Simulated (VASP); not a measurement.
Runs of VASP 6.6.1 on Gd. The structure is that of space group P6_3/mmc (No. 194), or close to it. The cells are those of the table. 

```csv
level,spin,fixed moment (μB),cell,k mesh,cutoff (eV),grid for exact exchange (PRECFOCK),share of exact exchange,screening parameter,gap on the mesh (eV),pressure (GPa),moment (μB)
PBEsol,"collinear, ferromagnetic start",-,"a = 3.636, b = 3.636, c = 5.783 Å, angles 90.0, 90.0, 120.0°, 2 atoms",8 × 8 × 5,520,-,-,-,none,-1.7,(d)
PBEsol,"collinear, ferromagnetic start",-,"a = 3.707, b = 3.707, c = 5.896 Å, angles 90.0, 90.0, 120.0°, 2 atoms",8 × 8 × 5,600,-,-,-,none,-4.0,15.24
PBEsol,"collinear, ferrimagnetic start",-,"a = 3.636, b = 3.636, c = 5.783 Å, angles 90.0, 90.0, 120.0°, 2 atoms",8 × 8 × 5,520,-,-,-,none,-2.5,0.00
PBE,"collinear, zero start",0.0,"a = 3.636, b = 3.636, c = 5.783 Å, angles 90.0, 90.0, 120.0°, 2 atoms",7 × 7 × 4,600,-,-,-,-,0.3,0.00
B3LYP,"collinear, ferromagnetic start",-,"a = 3.636, b = 3.636, c = 5.783 Å, angles 90.0, 90.0, 120.0°, 2 atoms",4 × 4 × 3,520,Normal,0.2,-,none,2.6,15.75
PBE-based screened hybrid with 25 % exact exchange,"collinear, ferromagnetic start",-,"a = 3.698, b = 3.698, c = 5.854 Å, angles 90.0, 90.0, 120.0°, 2 atoms",4 × 4 × 3,520,Normal,0.25,0.3 1/Å,none,0.0,(c)
PBE0,"collinear, ferromagnetic start",-,"a = 3.696, b = 3.696, c = 5.868 Å, angles 90.0, 90.0, 120.0°, 2 atoms",4 × 4 × 3,520,Normal,0.25,-,none,(a),(b)
```

Alike in all rows: task single point; potentials or basis VASP PAW PBE potentials, release 64 (Gd); smearing fermi-dirac 0.05 eV.

Question: Estimate the missing entries.

Answer: (a) -0.3; (b) 15.76; (c) 15.83; (d) 15.22.

Caveats: some runs use coarse meshes; spin-orbit coupling is left out, which moves the levels of the heavy elements; the PAW data sets were made with another functional, which shifts forces and pressure a little (at least some runs); semilocal functionals describe open f shells poorly, which spoils levels, moments and volumes (at least some runs); the cell stands under tension (at least some runs); the total moment is fixed, so each spin has its own Fermi level (at least some runs).

A k mesh can miss the band edges, and the runs leave out spin-orbit coupling on Gd.

A gap of «none» marks levels without a gap at the run's occupations.

Cost: 7 timed runs behind this (inputs of 2 atoms) took 2.4 to 47 min of wall time each (median 14 min), on 1 to 4 MPI ranks of various AMD EPYC and Intel Xeon processors. Among them: PBEsol single point (3 runs), 2.4 to 6.6 min each on one MPI rank; PBE single point, 14 min on one MPI rank; PBE0 single point, 22 min on 4 MPI ranks; B3LYP single point, 23 min on 4 MPI ranks. Launch command of the longest: `mpirun -np 2 vasp_std > vasp.out`. Each time covers all that its run computed. The hosts were shared, so the times are rough.
